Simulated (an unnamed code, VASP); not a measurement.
One calculation of HfO2, two programs

```
Hf O
1.0
     3.24292    0.00000    0.00000
    -1.62146    2.80845    0.00000
     0.00000    0.00000   32.00000
Hf O
1 2
Cartesian
  0.0000 0.0000 16.0000
  0.0000 1.8723 16.9735
  1.6215 0.9361 15.0265
```

Alike in both runs: functional PBE; dispersion D3(BJ); k mesh 9 × 9 × 1; occupations gaussian, width 0.02 eV; no spin polarisation.

The unnamed code relaxed the structure, and its values are those at the end. VASP's run is a single point on that final structure, the one shown.

|  | VASP | unnamed code |
| --- | --- | --- |
| version | VASP 6.6.1 | unnamed code |
| potentials or method | VASP PAW PBE potentials, release 64 (Hf_pv, O), cutoff 520 eV | scalar-relativistic, plane waves, PAW |
| valence electrons in the cell | 22 | 38 |

The unnamed code gave:

* gap on the k mesh at the Fermi level (eV): 4.87
* least direct gap on the mesh (eV): 5.08
* rms of the force components (eV/Å): 0.000

What did VASP give for the same quantities?

gap on the k mesh at the Fermi level (eV): 4.88; least direct gap on the mesh (eV): 5.08; rms of the force components (eV/Å): 0.098.

VASP's potentials hold 22 valence electrons a cell and the unnamed code's 38, so a difference there can come from the potentials and not from the codes. The unnamed code's warnings: xc potential rough in thin density.

Neither program's run includes spin-orbit coupling.

Run times:

|  | unnamed code | VASP |
| --- | --- | --- |
| wall time | 27 s | not given |
| run on | 1 thread | 1 core |
| processor | Arm Neoverse N1 | Intel Xeon 6975P-C (Granite Rapids) |
| launch command | `dft run input.yaml --threads 1 --pin off --max-ram 3072MiB --backend cpu --events-out ev --progress --plain --runs-dir out` | `mpirun -np 1 vasp_std > vasp.out` |

Each run was timed once on a shared host, so it is rough. The unnamed code's time covers its whole relaxation, of 2 steps. The unnamed code was a development build.
